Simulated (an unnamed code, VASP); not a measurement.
**Two plane-wave programs on PbF2**

INCAR

```
SYSTEM = PbF2
PREC = Accurate
ENCUT = 520
EDIFF = 1E-6
ISMEAR = 0
SIGMA = 0.05
LREAL = .FALSE.
LASPH = .TRUE.
NELM = 60
ALGO = Normal
ISIF = 2
LWAVE = .FALSE.
LCHARG = .TRUE.
GGA = PE
IVDW = 12
LELF = .TRUE.
LVHAR = .TRUE.
NBANDS = 21
```

Contents of KPOINTS:

```
regular mesh
0
G
  8 8 8
  0 0 0
```

File POSCAR:

```
PbF2
1.0
    0.0000000000      3.0143977500      2.9253022500
    3.0143977500      0.0000000000      2.9253022500
    3.0143977500      3.0143977500      0.0000000000
Pb F
1 2
Direct
    0.0000000000      0.0000000000      0.0000000000
    0.2500000000      0.2500000000      0.2500000000
    0.7500000000      0.7500000000      0.7500000000
```

Input for the unnamed code:

```yaml
crystal:
  lattice:
    - [0.0, 3.01439775, 2.92530225]
    - [3.01439775, 0.0, 2.92530225]
    - [3.01439775, 3.01439775, 0.0]
  atoms:
    - { symbol: Pb, position: [0.0, 0.0, 0.0] }
    - { symbol: F, position: [0.25, 0.25, 0.25] }
    - { symbol: F, position: [0.75, 0.75, 0.75] }
basis:
  ecutwfc: 420
kpoints:
  mp_grid: { grid: [8, 8, 8] }
hamiltonian:
  xc: pbe
  dispersion: d3bj
scf:
  occupations: { method: gaussian, width: 0.05 }
output:
  forces: true
  stress: true
  eigenvalues: true
```

Change from the starting cell: strain +0.015 along x and y, -0.015 along z, atoms carried along.

Alike in both runs: task single point; functional PBE; dispersion D3(BJ); k mesh 8 × 8 × 8; occupations gaussian, width 0.05 eV; no spin polarisation.

```csv
,VASP,unnamed code
version,VASP 6.6.1,unnamed code
potentials or method,"VASP PAW PBE potentials, release 64 (Pb_d, F)","scalar-relativistic, plane waves, PAW"
plane-wave cutoff (eV),520,420
valence electrons in the cell,28,28
```

The unnamed code gave:

* gap on the k mesh at the Fermi level (eV): 4.31
* least direct gap on the mesh (eV): 4.54
* pressure (GPa): -0.2
* traceless stress, the component that is largest in VASP (GPa): 1.05

Task: Which values does VASP return?

Result: gap on the k mesh at the Fermi level (eV): 4.31; least direct gap on the mesh (eV): 4.53; pressure (GPa): -0.4; traceless stress, the component that is largest in VASP (GPa): 1.05.

Spin-orbit coupling is off throughout.

Cost of the runs:

- unnamed code: 3.5 s of wall time on 1 thread (processor not recorded), started by `dft run input.yaml --threads 1 --pin off --max-ram 1228MiB --backend cpu --events-out ev --progress --plain --runs-dir out`.

Each time is that of a single run on a host shared with other jobs, which can slow it. A run may also have computed things that aren't shown. The unnamed code was a development build.
